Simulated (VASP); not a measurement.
# VMo3S8 (R-3m) in VASP: notebook

VMo3S8 is run at these levels: PBE; tasks: single point.

All numbers are computed with VASP 6.6.1; they aren't measurements. Logs are shortened: lines on timing, memory, paths and dates and some standing lists are left out, and cuts for length are marked.

## Step 1: The cell of the first run

The structure is trigonal, space group R-3m (No. 166). The conventional cell has a = 6.376 Å, b = 6.376 Å, c = 22.491 Å, α = 90.00°, β = 90.00°, γ = 120.00°. Within 3.2 Å of V (site symmetry -3m) lie 6 S at 2.37 Å and 6 Mo at 3.19 Å. Mo (site symmetry 2/m) has 6 S at 2.42 to 2.43 Å and 4 Mo at 3.19 Å and 2 V at 3.19 Å within 3.2 Å. Within 3.3 Å of S (site symmetry m) lie 1 V at 2.37 Å and 2 Mo at 2.42 Å and 6 S at 3.11 to 3.27 Å. S (site symmetry 3m) has 3 Mo at 2.43 Å and 6 S at 3.19 Å within 3.2 Å.

## Step 2: Single point, PBE

Contents of INCAR:

```
SYSTEM = VMo3S8
PREC = Accurate ; ENCUT = 520
EDIFF = 1E-7 ; ISMEAR = 0
SIGMA = 0.1 ; LREAL = .False.
LASPH = .True. ; NELM = 100
ALGO = Normal ; ISIF = 2
LWAVE = .False. ; LCHARG = .False.
GGA = PE ; NBANDS = 64
```

Contents of KPOINTS:

```
regular mesh
0
Gamma
  6 6 6
  0 0 0
```

Contents of POSCAR:

```
VMo3S8
1.0
    3.1882116528      1.8407148560      7.4971220567
   -3.1882116528      1.8407148560      7.4971220567
    0.0000000000     -3.6814297120      7.4971220567
V Mo S
1 3 8
Direct
    0.5000000000      0.5000000000      0.5000000000
    0.5000000000      0.0000000000      0.0000000000
    0.0000000000      0.5000000000      0.0000000000
    0.0000000000      0.0000000000      0.5000000000
    0.5938576968      0.1061886195      0.5938576968
    0.5938576968      0.5938576968      0.1061886195
    0.1061886195      0.5938576968      0.5938576968
    0.0964037161      0.0964037161      0.0964037161
    0.4061423032      0.8938113805      0.4061423032
    0.4061423032      0.4061423032      0.8938113805
    0.8938113805      0.4061423032      0.4061423032
    0.9035962839      0.9035962839      0.9035962839
```

Potentials or basis: VASP PAW PBE potentials, release 64 (V_sv, Mo_sv, S).

The run is started by

```console
> cat potpaw_PBE.64/V_sv/POTCAR potpaw_PBE.64/Mo_sv/POTCAR potpaw_PBE.64/S/POTCAR > POTCAR
> mpirun -np 1 vasp_std > vasp.out
```

OUTCAR:

```text
SYSTEM = VMo3S8
   PREC = Accurate
   ENCUT = 520
   EDIFF = 1E-7
   ISMEAR = 0
   LREAL = .False.
   LASPH = .True.
   NELM = 100
   ISIF = 2
   GGA = PE

 ion  position               nearest neighbor table
   1  0.500  0.500  0.500-   5 2.37   7 2.37   9 2.37  11 2.37  10 2.37   6 2.37   4 3.19   4 3.19
                             2 3.19   2 3.19   3 3.19   3 3.19
   2  0.500  0.000  0.000-   6 2.42  10 2.42   9 2.42   5 2.42   8 2.43  12 2.43   3 3.19   3 3.19
                             1 3.19   1 3.19   4 3.19   4 3.19
   3  0.000  0.500  0.000-   6 2.42  10 2.42   7 2.42  11 2.42   8 2.43  12 2.43   2 3.19   2 3.19
                             1 3.19   4 3.19   1 3.19   4 3.19
   4  0.000  0.000  0.500-   5 2.42   7 2.42   9 2.42  11 2.42   8 2.43  12 2.43   1 3.19   1 3.19
                             2 3.19   3 3.19   3 3.19   2 3.19
   5  0.594  0.106  0.594-   1 2.37   4 2.42   2 2.42
   6  0.594  0.594  0.106-   1 2.37   2 2.42   3 2.42
   7  0.106  0.594  0.594-   1 2.37   4 2.42   3 2.42
   8  0.096  0.096  0.096-   2 2.43   3 2.43   4 2.43
   9  0.406  0.894  0.406-   1 2.37   4 2.42   2 2.42
  10  0.406  0.406  0.894-   1 2.37   2 2.42   3 2.42
  11  0.894  0.406  0.406-   1 2.37   4 2.42   3 2.42
  12  0.904  0.904  0.904-   2 2.43   3 2.43   4 2.43

  LATTYP: Found a trigonal (rhomboedric) cell.
 ALAT       =     8.3522310706
 COS(alpha) =     0.7085800473

  Lattice vectors:

 A1 = (   3.1882116528,   1.8407148560,   7.4971220567)
 A2 = (  -3.1882116528,   1.8407148560,   7.4971220567)
 A3 = (   0.0000000000,  -3.6814297120,   7.4971220567)

Analysis of symmetry for initial positions (statically):
=====================================================================
 Subroutine PRICEL returns:
 Original cell was already a primitive cell.

 Routine SETGRP: Setting up the symmetry group for a
 trigonal (rhombohedral) supercell.

 Subroutine GETGRP returns: Found 12 space group operations
 (whereof 12 operations were pure point group operations)
 out of a pool of 12 trial point group operations.

The static configuration has the point symmetry D_3d.

Analysis of symmetry for dynamics (positions and initial velocities):
=====================================================================
 Subroutine PRICEL returns:
 Original cell was already a primitive cell.

 Routine SETGRP: Setting up the symmetry group for a
 trigonal (rhombohedral) supercell.

 Subroutine GETGRP returns: Found 12 space group operations
 (whereof 12 operations were pure point group operations)
 out of a pool of 12 trial point group operations.

The dynamic configuration has the point symmetry D_3d.

 Subroutine INISYM returns: Found 12 space group operations
 (whereof 12 operations are pure point group operations),
 and found     1 'primitive' translations

----------------------------------------------------------------------------------------

                                     Primitive cell

  volume of cell :     263.9851

  direct lattice vectors                    reciprocal lattice vectors
     3.188211653  1.840714856  7.497122057     0.156827731  0.090544533  0.044461505
    -3.188211653  1.840714856  7.497122057    -0.156827731  0.090544533  0.044461505
     0.000000000 -3.681429712  7.497122057     0.000000000 -0.181089066  0.044461505

  length of vectors
     8.352231071  8.352231071  8.352231071     0.186467357  0.186467357  0.186467357

  position of ions in fractional coordinates (direct lattice)
     0.500000000  0.500000000  0.500000000
     0.500000000  0.000000000  0.000000000
     0.000000000  0.500000000  0.000000000
     0.000000000  0.000000000  0.500000000
     0.593857697  0.106188620  0.593857697
     0.593857697  0.593857697  0.106188620
     0.106188620  0.593857697  0.593857697
     0.096403716  0.096403716  0.096403716
     0.406142303  0.893811380  0.406142303
     0.406142303  0.406142303  0.893811380
     0.893811380  0.406142303  0.406142303
     0.903596284  0.903596284  0.903596284

  ion indices of the primitive-cell ions
[... 48 lines left out ...]
   EFERMI_NEDOS =   21; number of points for ismear=-14 and -15
   IALGO  =     38    algorithm
   IMIX   =      4    mixing-type and parameters
     AMIX     =   0.40;   BMIX     =  1.00
     AMIX_MAG =   1.60;   BMIX_MAG =  1.00
  volume/ion in A,a.u.               =      22.00       148.45
  Fermi-wavevector in a.u.,A,eV,Ry     =   1.196265  2.260613 19.470618  1.431050
  Thomas-Fermi vector in A             =   2.332210
   LORBIT       =      0    0 simple, 1 ext, 2 COOP (PROOUT), +10 PAW based schemes
   GGA     = PE    functional components
   LHFCALC =     F    Hartree Fock is set to
   AEXX    =    0.0000 exact exchange contribution
   IVDW    =     0    specifies the selected vdW correction
   LEPSILON=     F    determine dielectric tensor
   LRPA    =     F    only Hartree local field effects (RPA)
 non-spin polarized calculation
 Gauss-broadening in eV      SIGMA  =   0.10
  energy-cutoff  :      520.00
  volume of cell :      263.99
 maximum number of plane-waves:      7131
 NGX is ok and might be reduce to    64

 number of electron     102.9999997 magnetization

 Free energy of the ion-electron system (eV)
  ---------------------------------------------------
  ext. energy  EPLUGINS =         0.00000000
  ---------------------------------------------------
  free energy    TOTEN  =       -83.02928166 eV

  energy without entropy =      -83.02323796  energy(sigma->0) =      -83.02625981

 E-fermi :   4.9266     XC(G=0):  -9.2507

 val. band max:        4.8746584124   @ k =   0.5000   0.5000   0.5000
 cond. band min:       5.0131948922   @ k =   0.5000   0.5000   0.0000
 fundamental gap:      0.1385364799
 Fermi energy:         4.9265808305

 k-point     1 :       0.0000    0.0000    0.0000
  band No.  band energies     occupation
      1     -59.9833      2.00000
      2     -56.7889      2.00000
      3     -56.7616      2.00000
      4     -56.7616      2.00000
      5     -33.9178      2.00000
      6     -33.9178      2.00000
[... 1573 lines left out ...]
     62       7.3694      0.00000
     63       7.4698      0.00000

 [... further k-points ...]

 [bands above 63 left out]

------------------------ aborting loop because EDIFF is reached ----------------------------------------

  FORCE on cell =-STRESS in cart. coord.  units (eV):
  Direction    XX          YY          ZZ          XY          YZ          ZX
  --------------------------------------------------------------------------------------
  -------------------------------------------------------------------------------------
  Total       -0.1169593     -0.1169593     -0.1708271      0.0000000      0.0000000      0.0000000
  in kB       -0.7098487     -0.7098487     -1.0367831      0.0000000      0.0000000      0.0000000
  external PRESSURE =      -0.8188268 kB  Pullay stress =       0.0000000 kB

 VOLUME and BASIS-vectors are now :
 -----------------------------------------------------------------------------
  energy-cutoff  :      520.00
  volume of cell :      263.99
      direct lattice vectors                 reciprocal lattice vectors
     3.188211653  1.840714856  7.497122057     0.156827731  0.090544533  0.044461505
    -3.188211653  1.840714856  7.497122057    -0.156827731  0.090544533  0.044461505
     0.000000000 -3.681429712  7.497122057     0.000000000 -0.181089066  0.044461505

 POSITION                                       TOTAL-FORCE (eV/Angst)
 -----------------------------------------------------------------------------------
      0.00000      0.00000     11.24568         0.000000      0.000000     -0.000000
      1.59411      0.92036      3.74856         0.000000      0.000000     -0.000000
     -1.59411      0.92036      3.74856         0.000000      0.000000     -0.000000
      0.00000     -1.84071      3.74856         0.000000      0.000000     -0.000000
      1.55479     -0.89766      9.70056         0.003214     -0.001856      0.007251
      0.00000      1.79532      9.70056         0.000000      0.003711      0.007251
     -1.55479     -0.89766      9.70056        -0.003214     -0.001856      0.007251
      0.00000      0.00000      2.16825         0.000000      0.000000      0.007834
     -1.55479      0.89766     12.79081        -0.003214      0.001856     -0.007251
      0.00000     -1.79532     12.79081         0.000000     -0.003711     -0.007251
      1.55479      0.89766     12.79081         0.003214      0.001856     -0.007251
      0.00000      0.00000     20.32311         0.000000      0.000000     -0.007834
 -----------------------------------------------------------------------------------
    total drift:                               -0.000000     -0.000000      0.000000

  FREE ENERGIE OF THE ION-ELECTRON SYSTEM (eV)
  ---------------------------------------------------
  free  energy   TOTEN  =       -83.0292816591 eV

  energy  without entropy=      -83.0232379550  energy(sigma->0) =      -83.02625981
```

Wall time 28 min (1 thread of Intel Xeon 8259CL, shared host); peak memory 0.81 GiB.

Results:

* Free energy: -83.0293 eV
* Pressure: -0.1 GPa
* Largest force: 0.008 eV/Å
* Band gap on the k mesh: zero (an odd number of electrons rules out a gap without spin polarisation)

Forces in eV/Å, atoms in the order of the input:
```
V    0.000  0.000  0.000
Mo   0.000  0.000  0.000
Mo   0.000  0.000  0.000
Mo   0.000  0.000  0.000
S    0.003 -0.002  0.007
S    0.000  0.004  0.007
S   -0.003 -0.002  0.007
S    0.000  0.000  0.008
S   -0.003  0.002 -0.007
S    0.000 -0.004 -0.007
S    0.003  0.002 -0.007
S    0.000  0.000 -0.008
```

Caveat: an odd number of electrons without spin polarisation forces a metal; a magnetic or distorted state may lie lower; the run has no spin polarisation. With open d or f shells a metallic result of PBE can be an artefact of self-interaction; +U or a hybrid may open a gap.

## Step 3: Single point, PBE, collinear spin, ferromagnetic start

This run uses another cell than the first one, of 21.39 Å³/atom.

Contents of INCAR:

```
ALGO     = Normal         # electronic algorithm
EDIFF    = 1E-6           # SCF threshold, eV
ENCUT    = 520            # plane-wave cutoff, eV
GGA      = PE             # functional
ISIF     = 2              # what is computed and relaxed
ISMEAR   = 0              # smearing method
ISPIN    = 2              # spin polarisation
LASPH    = True           # aspherical terms in the spheres
LCHARG   = True           # write CHGCAR
LELF     = True           # ELF
LMAXMIX  = 4              # l up to which the mixer works
LORBIT   = 11             # projections on sites
LREAL    = False          # projectors in reciprocal space
LVHAR    = True         
LWAVE    = False          # write WAVECAR
MAGMOM   = 2 1 1 1 0 0 0 0 0 0 0 0 # initial moments
NBANDS   = 68             # bands
NELM     = 150            # most SCF steps
PREC     = Accurate       # precision mode
SIGMA    = 0.1            # smearing width, eV
```

Contents of KPOINTS:

```
k-points
0
Gamma
  3 3 3
```

Contents of POSCAR:

```
VMo3S8
1.0
    3.1527871500      1.8202625100      7.4550904300
   -3.1527871500      1.8202625100      7.4550904300
    0.0000000000     -3.6405250200      7.4550904300
V Mo S
1 3 8
Direct
    0.5000000000      0.5000000000      0.5000000000
    0.5000000000      0.0000000000      0.0000000000
    0.0000000000      0.5000000000      0.0000000000
    0.0000000000      0.0000000000      0.5000000000
    0.6012399800      0.1012399800      0.6012399800
    0.6012399800      0.6012399800      0.1012399800
    0.1012399800      0.6012399800      0.6012399800
    0.1012399800      0.1012399800      0.1012399800
    0.3987600200      0.8987600200      0.3987600200
    0.3987600200      0.3987600200      0.8987600200
    0.8987600200      0.3987600200      0.3987600200
    0.8987600200      0.8987600200      0.8987600200
```

Potentials or basis: VASP PAW PBE potentials, release 64 (V_sv, Mo_sv, S).

The run is started by

```console
> cat potpaw_PBE.64/V_sv/POTCAR potpaw_PBE.64/Mo_sv/POTCAR potpaw_PBE.64/S/POTCAR > POTCAR
> mpirun -np 1 vasp_std > vasp.out
```

It took 11 min on 1 thread of Intel Xeon 8259CL, shared host; peak memory 0.86 GiB.

Results (log left out):

```
Free energy                                           : -81.9083 eV
Pressure                                              : 10.7 GPa
Largest force                                         : 2.428 eV/Å
Net moment                                            : 0.00 μB per cell
Valence electrons inside the program's atomic spheres : V 11.64; Mo 12.64; S 3.73, 3.74 (each value once)
```

Forces in eV/Å, atoms in the order of the input:
```
V    0.000  0.000  0.000
Mo   0.000  0.000  0.000
Mo   0.000  0.000  0.000
Mo   0.000  0.000  0.000
S   -0.741  0.428 -1.774
S    0.000 -0.856 -1.774
S    0.741  0.428 -1.774
S    0.000  0.000 -2.428
S    0.741 -0.428  1.774
S    0.000  0.856  1.774
S   -0.741 -0.428  1.774
S    0.000  0.000  2.428
```

Stress tensor (GPa, compression positive):
```
 9.09  0.00  0.00
 0.00  9.09  0.00
 0.00  0.00 14.03
```

Levels at points of the mesh, in eV from the Fermi level:
Spin up:
| k point | band 49 | band 50 | band 51 | band 52 | band 53 | band 54 | band 55 | band 56 |
| --- | --- | --- | --- | --- | --- | --- | --- | --- |
| (0.00, 0.00, 0.00) | -1.36 | -0.54 | -0.54 | -0.25 | 0.06 | 0.06 | 1.20 | 1.20 |
Spin down:
```tsv
k point	band 50	band 51	band 52	band 53	band 54	band 55
(0.00, 0.00, 0.00)	-0.54	-0.54	-0.25	0.06	0.06	1.20
```

Caveat: the k points lie up to 0.39 Å⁻¹ apart; the moments typed at the start vanished in this run; forces of over 1 eV/Å act on the atoms, so gaps and moduli don't describe the material at rest. With open d or f shells a metallic result of PBE can be an artefact of self-interaction; +U or a hybrid may open a gap.

## Step 4: Single point, PBE, collinear spin, ferromagnetic start

This run uses another cell than the first one, of 21.71 Å³/atom.

Contents of INCAR:

```
SYSTEM = VMo3S8
PREC     = Accurate       ! precision mode
ENCUT    = 520            ! plane-wave cutoff, eV
EDIFF    = 1E-6           ! SCF threshold, eV
ISMEAR   = 0              ! smearing method
SIGMA    = 0.1            ! smearing width, eV
LREAL    = .FALSE.        ! projectors in reciprocal space
LASPH    = .TRUE.         ! aspherical terms in the spheres
NELM     = 150            ! most SCF steps
ALGO     = Normal         ! electronic algorithm
ISIF     = 2              ! what is computed and relaxed
LWAVE    = .FALSE.        ! write WAVECAR
LCHARG   = .FALSE.        ! write CHGCAR
ISPIN    = 2              ! spin polarisation
MAGMOM   = 2 1 1 1 0 0 0 0 0 0 0 0 ! initial moments
LORBIT   = 11             ! projections on sites
LMAXMIX  = 4              ! l up to which the mixer works
GGA      = PE             ! functional
NBANDS   = 68             ! bands
```

Contents of KPOINTS:

```
Automatic mesh
0
G
  3 3 3
  0 0 0
```

Contents of POSCAR:

```
VMo3S8
1.0
    3.1840880039      1.8383340662      7.4167073041
   -3.1840880039      1.8383340662      7.4167073041
    0.0000000000     -3.6766681324      7.4167073041
V Mo S
1 3 8
Direct
    0.5000000000      0.5000000000      0.5000000000
    0.5000000000      0.0000000000      0.0000000000
    0.0000000000      0.5000000000      0.0000000000
    0.0000000000      0.0000000000      0.5000000000
    0.5925717434      0.1058452517      0.5925717434
    0.5925717434      0.5925717434      0.1058452517
    0.1058452517      0.5925717434      0.5925717434
    0.0953057282      0.0953057282      0.0953057282
    0.4074282566      0.8941547483      0.4074282566
    0.4074282566      0.4074282566      0.8941547483
    0.8941547483      0.4074282566      0.4074282566
    0.9046942718      0.9046942718      0.9046942718
```

The run is started by

```console
> cat potpaw_PBE.64/V_sv/POTCAR potpaw_PBE.64/Mo_sv/POTCAR potpaw_PBE.64/S/POTCAR > POTCAR
> mpirun -np 1 vasp_std > vasp.out
```

Run time: 10 min. Hardware: 1 thread of Intel Xeon 8481C, shared host; peak memory 0.85 GiB.

The run converged. Its results:

| Item | Value |
| --- | --- |
| Free energy | -82.8883 eV |
| Pressure | -0.3 GPa |
| Largest force | 0.021 eV/Å |
| Net moment | 0.00 μB per cell |
| Valence electrons inside the program's atomic spheres | V 11.55; Mo 12.39; S 3.68 |

Forces on the atoms (eV/Å):
```
V    0.000  0.000  0.000
Mo   0.000  0.000  0.000
Mo   0.000  0.000  0.000
Mo   0.000  0.000  0.000
S    0.018 -0.010  0.002
S    0.000  0.021  0.002
S   -0.018 -0.010  0.002
S    0.000  0.000 -0.002
S   -0.018  0.010 -0.002
S    0.000 -0.021 -0.002
S    0.018  0.010 -0.002
S    0.000  0.000  0.002
```

Stress tensor (GPa, compression positive):
```
-0.43  0.00  0.00
 0.00 -0.43  0.00
 0.00  0.00 -0.06
```

Levels at points of the mesh, in eV from the Fermi level:
Spin up:
```tsv
k point	band 49	band 50	band 51	band 52	band 53	band 54	band 55	band 56
(0.00, 0.00, 0.00)	-1.16	-0.45	-0.32	-0.32	0.21	0.21	1.28	1.28
```
Spin down:
```tsv
k point	band 50	band 51	band 52	band 53	band 54	band 55
(0.00, 0.00, 0.00)	-0.45	-0.32	-0.32	0.21	0.21	1.28
```

Caveat: the k points lie up to 0.39 Å⁻¹ apart; the moments typed at the start vanished in this run. With open d or f shells a metallic result of PBE can be an artefact of self-interaction; +U or a hybrid may open a gap.

## Step 5: Summary

| spin | cell | k mesh | gap on the mesh (eV) | pressure (GPa) | moment (μB) | largest force (eV/Å) |
| --- | --- | --- | --- | --- | --- | --- |
| off | a = 8.352 Å, angles 44.9°, 12 atoms, atomic positions A | 6 × 6 × 6 | none | -0.1 | - | 0.01 |
| collinear, ferromagnetic start | a = 8.296 Å, angles 44.7°, 12 atoms, atomic positions B | 3 × 3 × 3 | none | 10.7 | 0.00 | 2.43 |
| collinear, ferromagnetic start | a = 8.278 Å, angles 45.2°, 12 atoms, atomic positions C | 3 × 3 × 3 | none | -0.3 | 0.00 | 0.02 |

Alike in all rows: task single point; level PBE; potentials or basis VASP PAW PBE potentials, release 64 (V_sv, Mo_sv, S); cutoff (eV) 520; smearing gaussian 0.1 eV.

Caveats: some runs use coarse meshes; the moments typed at the start vanished in this run (at least some runs); an odd number of electrons without spin polarisation forces a metal (at least some runs); a magnetic or distorted state may lie lower (at least some runs); forces of over 1 eV/Å act on the atoms, so gaps and moduli don't describe the material at rest (at least some runs).

Absolute energies hang on the potentials; compare differences alone.

The gap in the log of VASP goes by the Fermi energy; the results here count the filled bands.